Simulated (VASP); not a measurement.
NaTlSb, 6 atoms in the cell. Symmetry: P4/nmm, No. 129, tetragonal system. Conventional cell: a = 4.797 Å, b = 4.797 Å, c = 8.093 Å, α = 90.00°, β = 90.00°, γ = 90.00°. Tl (site symmetry -4m2) has 4 Sb at 2.99 Å and 4 Tl at 3.39 Å and 4 Na at 3.69 Å within 3.9 Å. Within 4.6 Å of Na (site symmetry 4mm) lie 6 Sb at 3.50 to 4.60 Å and 4 Tl at 3.69 Å and 4 Na at 4.20 Å. Sb (site symmetry 4mm) has 4 Tl at 2.99 Å and 5 Na at 3.50 to 3.54 Å within 3.9 Å. 

- Program: VASP 6.6.1
- Task: single point
- Functional: PBE
- Potentials or basis: VASP PAW PBE potentials, release 64 (Tl_d, Na_pv, Sb)
- Cutoff: 500 eV
- k mesh: 7 × 7 × 4
- Occupations: fermi-dirac, width 0.1 eV
- Spin: no spin polarisation
- Dipole correction: no
- Further INCAR settings: ALGO = Normal; EDIFF = 1e-06; NBANDS = 34

Potentials or basis: VASP PAW PBE potentials, release 64 (Tl_d, Na_pv, Sb).

The run is started by

```sh
$ cat potpaw_PBE.64/Tl_d/POTCAR potpaw_PBE.64/Na_pv/POTCAR potpaw_PBE.64/Sb/POTCAR > POTCAR
$ mpirun -np 1 vasp_std > vasp.out
```

Hardware: 1 thread of Intel Xeon 8481C (shared host).

Q: How long does it take, and how much memory?

A: It took 2.8 min on 1 thread of Intel Xeon 8481C, with other jobs on the host, peak memory 0.37 GiB. Counts: scf iterations 13, k points 30.
